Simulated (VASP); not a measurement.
# W3N4 (P4/mmm) in VASP: single point with PBEsol

Aim: the single point of W3N4 with PBEsol.

Everything below comes from runs of VASP 6.6.1. Logs are shortened: lines on timing, memory, paths and dates and some standing lists are left out, and cuts for length are marked.

**1. The cell of the first run**

It takes space group P4/mmm (No. 123, tetragonal). The conventional cell has a = 4.180 Å, b = 4.180 Å, c = 3.888 Å, α = 90.00°, β = 90.00°, γ = 90.00°. W (site symmetry 4/mmm) has 6 N at 1.94 to 2.09 Å within 2.6 Å. W (site symmetry mmm) has 6 N at 1.94 to 2.09 Å within 2.6 Å. Within 2.6 Å of N (site symmetry 4/mmm) lie 6 W at 1.94 to 2.09 Å. Within 2.6 Å of N (site symmetry mmm) lie 4 W at 1.94 to 2.09 Å. N (site symmetry 4/mmm) has 4 W at 2.09 Å and 12 N at 2.85 to 2.96 Å within 3.0 Å.

**2. Single point, PBEsol (engineering shear strain xz +0.0000, normal strain along z -0.0700)**

Input file INCAR:

```
  PREC = Accurate
  ENCUT = 600
  EDIFF = 1E-6
  ISMEAR = 0
  SIGMA = 0.15
  LREAL = False
  LASPH = True
  NELM = 120
  ALGO = Normal
  ISIF = 2
  LWAVE = False
  LCHARG = True
  GGA = PS
  LELF = True
  LVHAR = True
  NBANDS = 40
  GGA_COMPAT = False
```

Input file KPOINTS:

```
Automatic mesh
0
Gamma
  10 10 10
```

Input file POSCAR:

```
W3N4
1.0
    4.1802152799      0.0000000000      0.0000000000
    0.0000000000      4.1802152799      0.0000000000
    0.0000000000      0.0000000000      3.8876002103
W N
3 4
Direct
    0.5000000000      0.5000000000      0.0000000000
    0.0000000000      0.5000000000      0.5000000000
    0.5000000000      0.0000000000      0.5000000000
    0.5000000000      0.5000000000      0.5000000000
    0.5000000000      0.0000000000      0.0000000000
    0.0000000000      0.5000000000      0.0000000000
    0.0000000000      0.0000000000      0.5000000000
```

Potentials or basis: VASP PAW PBE potentials, release 64 (W_sv, N).

Started as:

```bash
$ cat potpaw_PBE.64/W_sv/POTCAR potpaw_PBE.64/N/POTCAR > POTCAR
$ mpirun -np 1 vasp_std > vasp.out
```

OUTCAR:

```text
PREC = Accurate
   ENCUT = 600
   EDIFF = 1E-6
   ISMEAR = 0
   LREAL = False
   LASPH = True
   NELM = 120
   ISIF = 2
   GGA = PS

 ion  position               nearest neighbor table
   1  0.500  0.500  0.000-   4 1.94   4 1.94   6 2.09   5 2.09   5 2.09   6 2.09   3 2.85   3 2.85
                             3 2.85   2 2.85   3 2.85   2 2.85   2 2.85   2 2.85
   2  0.000  0.500  0.500-   6 1.94   6 1.94   7 2.09   4 2.09   7 2.09   4 2.09   1 2.85   1 2.85
                             1 2.85   1 2.85   3 2.96   3 2.96   3 2.96   3 2.96
   3  0.500  0.000  0.500-   5 1.94   5 1.94   7 2.09   4 2.09   4 2.09   7 2.09   1 2.85   1 2.85
                             1 2.85   1 2.85   2 2.96   2 2.96   2 2.96   2 2.96
   4  0.500  0.500  0.500-   1 1.94   1 1.94   3 2.09   2 2.09   3 2.09   2 2.09
   5  0.500  0.000  0.000-   3 1.94   3 1.94   1 2.09   1 2.09
   6  0.000  0.500  0.000-   2 1.94   2 1.94   1 2.09   1 2.09
   7  0.000  0.000  0.500-   2 2.09   3 2.09   2 2.09   3 2.09

  LATTYP: Found a simple tetragonal cell.
 ALAT       =     4.1802152799
 C/A-ratio  =     0.9300000000

  Lattice vectors:

 A1 = (   4.1802152799,   0.0000000000,   0.0000000000)
 A2 = (   0.0000000000,   4.1802152799,   0.0000000000)
 A3 = (   0.0000000000,   0.0000000000,   3.8876002103)

Analysis of symmetry for initial positions (statically):
=====================================================================
 Subroutine PRICEL returns:
 Original cell was already a primitive cell.

 Routine SETGRP: Setting up the symmetry group for a
 simple tetragonal supercell.

 Subroutine GETGRP returns: Found 16 space group operations
 (whereof 16 operations were pure point group operations)
 out of a pool of 16 trial point group operations.

The static configuration has the point symmetry D_4h.

Analysis of symmetry for dynamics (positions and initial velocities):
=====================================================================
 Subroutine PRICEL returns:
 Original cell was already a primitive cell.

 Routine SETGRP: Setting up the symmetry group for a
 simple tetragonal supercell.

 Subroutine GETGRP returns: Found 16 space group operations
 (whereof 16 operations were pure point group operations)
 out of a pool of 16 trial point group operations.

The dynamic configuration has the point symmetry D_4h.

 Subroutine INISYM returns: Found 16 space group operations
 (whereof 16 operations are pure point group operations),
 and found     1 'primitive' translations

----------------------------------------------------------------------------------------

                                     Primitive cell

  volume of cell :      67.9327

  direct lattice vectors                    reciprocal lattice vectors
     4.180215280  0.000000000  0.000000000     0.239222129  0.000000000  0.000000000
     0.000000000  4.180215280  0.000000000     0.000000000  0.239222129  0.000000000
     0.000000000  0.000000000  3.887600210     0.000000000  0.000000000  0.257228096

  length of vectors
     4.180215280  4.180215280  3.887600210     0.239222129  0.239222129  0.257228096

  position of ions in fractional coordinates (direct lattice)
     0.500000000  0.500000000  0.000000000
     0.000000000  0.500000000  0.500000000
     0.500000000  0.000000000  0.500000000
     0.500000000  0.500000000  0.500000000
     0.500000000  0.000000000  0.000000000
     0.000000000  0.500000000  0.000000000
     0.000000000  0.000000000  0.500000000

  ion indices of the primitive-cell ions
   primitive index   ion index
                 1           1
                 2           2
                 3           3
                 4           4
                 5           5
                 6           6
                 7           7

----------------------------------------------------------------------------------------

 KPOINTS: Automatic mesh

Automatic generation of k-mesh.
 Grid dimensions read from file:
 generate k-points for:   10   10   10

 Generating k-lattice:

  Cartesian coordinates                     Fractional coordinates (reciprocal lattice)
     0.023922213  0.000000000  0.000000000     0.100000000  0.000000000  0.000000000
     0.000000000  0.023922213  0.000000000     0.000000000  0.100000000  0.000000000
     0.000000000  0.000000000  0.025722810     0.000000000  0.000000000  0.100000000

  Length of vectors
     0.023922213  0.023922213  0.025722810

  Shift w.r.t. Gamma in fractional coordinates (k-lattice)
     0.000000000  0.000000000  0.000000000

 Subroutine IBZKPT returns following result:
 ===========================================

 Found    126 irreducible k-points:

 Following reciprocal coordinates:
            Coordinates               Weight
  0.000000  0.000000  0.000000      1.000000
  0.100000  0.000000  0.000000      4.000000
  0.200000  0.000000  0.000000      4.000000
  0.300000  0.000000  0.000000      4.000000
  0.400000  0.000000  0.000000      4.000000
  0.500000  0.000000  0.000000      2.000000
[... 16 lines left out ...]
  0.100000  0.000000  0.100000      8.000000
  0.200000  0.000000  0.100000      8.000000
 [... further k-points ...]
   k-points           NKPTS =    126   k-points in BZ     NKDIM =    126   number of bands    NBANDS=     40
   number of dos      NEDOS =    301   number of ions     NIONS =      7
   total plane-waves  NPLWV =  41472
   dimension x,y,z NGX =    36 NGY =   36 NGZ =   32
   dimension x,y,z NGXF=    72 NGYF=   72 NGZF=   64
   ions per type =               3   4
   NGX,Y,Z   is equivalent  to a cutoff of  14.32, 14.32, 13.68 a.u.
   NGXF,Y,Z  is equivalent  to a cutoff of  28.63, 28.63, 27.37 a.u.
 SYSTEM =  unknown system
   PREC   = accura    normal or accurate (medium, high low for compatibility)
   ISTART =      0    job   : 0-new  1-cont  2-samecut
   ICHARG =      2    charge: 1-file 2-atom 10-const
   ISPIN  =      1    spin polarized calculation?
   LNONCOLLINEAR =      F non collinear calculations
   LSORBIT =      F    spin-orbit coupling
   LASPH  =      T    aspherical Exc in radial PAW
   ENCUT  =  600.0 eV  44.10 Ry    6.64 a.u.   8.35  8.35  7.76*2*pi/ulx,y,z
   NELM   =    120;   NELMIN=  2; NELMDL= -5     # of ELM steps
   EDIFF  = 0.1E-05   stopping-criterion for ELM
   LREAL  =      F    real-space projection
   EDIFFG = 0.1E-04   stopping-criterion for IOM
   NSW    =      0    number of steps for IOM
   IBRION =     -1    ionic relax: 0-MD 1-quasi-New 2-CG
   NFREE  =      0    steps in history (QN), initial steepest desc. (CG)
   ISIF   =      2    stress and relaxation
   ISYM   =      2    0-nonsym 1-usesym 2-fastsym
   POTIM  = 0.5000    time-step for ionic-motion
   TEBEG  =    0.0;   TEEND  =   0.0 temperature during run
   PSTRESS=    0.0 pullay stress
   NELECT =      62.0000    total number of electrons
   NUPDOWN=      -1.0000    fix difference up-down
   EMIN   =  10.00;   EMAX   =-10.00  energy-range for DOS
   EFERMI =   0.00;   METHOD = LEGACY
   ISMEAR =     0;   SIGMA  =   0.15  broadening in eV -4-tet -1-fermi 0-gaus
   EFERMI_NEDOS =   21; number of points for ismear=-14 and -15
   IALGO  =     38    algorithm
   IMIX   =      4    mixing-type and parameters
     AMIX     =   0.40;   BMIX     =  1.00
     AMIX_MAG =   1.60;   BMIX_MAG =  1.00
  volume/ion in A,a.u.               =       9.70        65.49
  Fermi-wavevector in a.u.,A,eV,Ry     =   1.587983  3.000852 34.309662  2.521689
  Thomas-Fermi vector in A             =   2.687056
   LORBIT       =      0    0 simple, 1 ext, 2 COOP (PROOUT), +10 PAW based schemes
   GGA     = PS    functional components
   LHFCALC =     F    Hartree Fock is set to
   AEXX    =    0.0000 exact exchange contribution
   IVDW    =     0    specifies the selected vdW correction
   LEPSILON=     F    determine dielectric tensor
   LRPA    =     F    only Hartree local field effects (RPA)
 non-spin polarized calculation
 Gauss-broadening in eV      SIGMA  =   0.15
  energy-cutoff  :      600.00
  volume of cell :       67.93
 maximum number of plane-waves:      2307
 NGX is ok and might be reduce to    36

 number of electron      62.0000006 magnetization

 Free energy of the ion-electron system (eV)
  ---------------------------------------------------
  ext. energy  EPLUGINS =         0.00000000
  ---------------------------------------------------
  free energy    TOTEN  =       -76.04822412 eV

  energy without entropy =      -76.01366387  energy(sigma->0) =      -76.03094400

 E-fermi :  11.8300     XC(G=0): -13.7352

 val. band max:       11.8262386361   @ k =   0.5000   0.4000   0.0000
 cond. band min:      11.8352109913   @ k =   0.5000   0.0000   0.2000
 fundamental gap:      0.0089723552
 Fermi energy:        11.8300266755

 k-point     1 :       0.0000    0.0000    0.0000
  band No.  band energies     occupation
      1     -63.7484      2.00000
      2     -63.6337      2.00000
      3     -63.6322      2.00000
      4     -28.6674      2.00000
      5     -28.5611      2.00000
      6     -28.5611      2.00000
[... 32 lines left out ...]
     39      15.2323      0.00000
     40      15.2323      0.00000

 k-point     2 :       0.1000    0.0000    0.0000
  band No.  band energies     occupation
      1     -63.7466      2.00000
      2     -63.6348      2.00000
      3     -63.6328      2.00000
      4     -28.6582      2.00000
      5     -28.5550      2.00000
      6     -28.5453      2.00000
[... 32 lines left out ...]
     39      15.0632      0.00000
     40      15.2324      0.00000

 k-point     3 :       0.2000    0.0000    0.0000
  band No.  band energies     occupation
      1     -63.7414      2.00000
      2     -63.6398      2.00000
      3     -63.6330      2.00000
      4     -28.6328      2.00000
      5     -28.5384      2.00000
      6     -28.4992      2.00000
[... 853 lines left out ...]
  band No.  band energies     occupation
      1     -63.7439      2.00000
      2     -63.6371      2.00000
      3     -63.6331      2.00000
      4     -28.6574      2.00000
      5     -28.5406      2.00000
      6     -28.5219      2.00000
[... 32 lines left out ...]
     39      15.0974      0.00000
     40      15.2448      0.00000

 k-point    24 :       0.2000    0.0000    0.1000
  band No.  band energies     occupation
      1     -63.7389      2.00000
      2     -63.6409      2.00000
      3     -63.6343      2.00000
      4     -28.6519      2.00000
      5     -28.5239      2.00000
      6     -28.4610      2.00000
[... 32 lines left out ...]
     39      14.8797      0.00000
     40      15.2467      0.00000

 [... further k-points ...]

------------------------ aborting loop because EDIFF is reached ----------------------------------------

  FORCE on cell =-STRESS in cart. coord.  units (eV):
  Direction    XX          YY          ZZ          XY          YZ          ZX
  --------------------------------------------------------------------------------------
  -------------------------------------------------------------------------------------
  Total        5.8519793      5.8519793     38.3422571      0.0000000     -0.0000000      0.0000000
  in kB      138.0176000    138.0176000    904.2934061      0.0000000     -0.0000000      0.0000000
  external PRESSURE =     393.4428687 kB  Pullay stress =       0.0000000 kB

 VOLUME and BASIS-vectors are now :
 -----------------------------------------------------------------------------
  energy-cutoff  :      600.00
  volume of cell :       67.93
      direct lattice vectors                 reciprocal lattice vectors
     4.180215280  0.000000000  0.000000000     0.239222129  0.000000000  0.000000000
     0.000000000  4.180215280  0.000000000     0.000000000  0.239222129  0.000000000
     0.000000000  0.000000000  3.887600210     0.000000000  0.000000000  0.257228096

 POSITION                                       TOTAL-FORCE (eV/Angst)
 -----------------------------------------------------------------------------------
      2.09011      2.09011      0.00000         0.000000      0.000000      0.000000
      0.00000      2.09011      1.94380         0.000000      0.000000      0.000000
      2.09011      0.00000      1.94380         0.000000      0.000000      0.000000
      2.09011      2.09011      1.94380         0.000000      0.000000      0.000000
      2.09011      0.00000      0.00000         0.000000      0.000000      0.000000
      0.00000      2.09011      0.00000         0.000000      0.000000      0.000000
      0.00000      0.00000      1.94380         0.000000      0.000000      0.000000
 -----------------------------------------------------------------------------------
    total drift:                                0.000000      0.000000      0.000000

  FREE ENERGIE OF THE ION-ELECTRON SYSTEM (eV)
  ---------------------------------------------------
  free  energy   TOTEN  =       -76.0482241193 eV

  energy  without entropy=      -76.0136638731  energy(sigma->0) =      -76.03094400
```

It took 5.2 min on 1 thread of Oxide Virtual Turin-like, shared host; peak memory 0.39 GiB.

What came out:

- Free energy: -76.0482 eV
- Pressure: 39.3 GPa
- Band gap on the k mesh: zero (bands 31 and 32 overlap by 3.41 eV)

Stress tensor (GPa, compression positive):
```
13.80  0.00  0.00
 0.00 13.80  0.00
 0.00  0.00 90.43
```

Levels at points of the mesh, in eV from the Fermi level:
```tsv
k point	band 29	band 30	band 31	band 32	band 33	band 34
(0.00, 0.00, 0.00)	-2.28	-2.28	-1.87	-0.92	-0.92	-0.70
(0.50, 0.00, 0.00)	-3.34	-1.72	-0.31	-0.19	-0.16	-0.06
(0.50, 0.50, 0.00)	-0.82	0.03	0.20	0.20	0.27	1.32
(0.00, 0.00, 0.50)	-3.34	-2.00	-0.10	0.87	0.87	1.23
(0.50, 0.00, 0.50)	-0.46	0.39	0.56	1.00	1.48	1.75
(0.50, 0.50, 0.50)	1.23	1.23	1.90	2.13	2.13	2.38
```

Caveat: the cell differs from its parent crystal (engineering shear strain xz +0.0000, normal strain along z -0.0700); the stress differs along the axes, from 14 to 90 GPa; the PAW data sets were made with another functional, which shifts forces and pressure a little; spin-orbit coupling is left out, which moves the levels of the heavy elements.
